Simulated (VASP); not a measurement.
A run of VASP 6.6.1 is set up as follows.

Contents of INCAR:

```
ALGO     = Normal         # electronic algorithm
EDIFF    = 1E-7           # SCF threshold, eV
ENCUT    = 520            # plane-wave cutoff, eV
GGA      = PS             # functional
ISIF     = 2              # what is computed and relaxed
ISMEAR   = -1             # smearing method
ISPIN    = 2              # spin polarisation
LASPH    = T              # aspherical terms in the spheres
LCHARG   = F              # write CHGCAR
LMAXMIX  = 4              # l up to which the mixer works
LORBIT   = 11             # projections on sites
LREAL    = F              # projectors in reciprocal space
LWAVE    = F              # write WAVECAR
MAGMOM   = 2.5 -2.5       # initial moments
NBANDS   = 20             # bands
NELM     = 150            # most SCF steps
PREC     = Accurate       # precision mode
SIGMA    = 0.1            # smearing width, eV
```

Contents of KPOINTS:

```
k-points
0
Gamma
  15 15 8
```

POSCAR

```
Co
1.0
    2.5074000000      0.0000000000      0.0000000000
   -1.2537000000      2.1714720000      0.0000000000
    0.0000000000      0.0000000000      4.0699000000
Co
2
Direct
    0.3333333333      0.6666666667      0.2500000000
    0.6666666667      0.3333333333      0.7500000000
```

Potentials or basis: VASP PAW PBE potentials, release 64 (Co).

Launch:

```bash
$ cat potpaw_PBE.64/Co/POTCAR > POTCAR
$ mpirun -np 1 vasp_std > vasp.out
```

Task: What does it give for the site moments?

Result: Co +0.86, -0.86 μB.

Task: Predict the net moment.

Result: 0.00 μB per cell.

Task: Estimate the band gap on the k mesh.

Result: Zero (filled and empty bands overlap).

Stress tensor (GPa, compression positive):
```
-20.58   0.00   0.00
  0.00 -20.58   0.00
  0.00   0.00 -20.84
```

Caveat: the cell stands under tension; the antiferromagnetic order is the one typed at the start, and another may lie lower; the PAW data sets were made with another functional, which shifts forces and pressure a little.

Cost: the PBEsol single point behind this (2 atoms in its input) needed 62 s of wall time on one MPI rank of Intel Xeon 6975P-C (Granite Rapids). The host was shared with other jobs, which can slow a run.
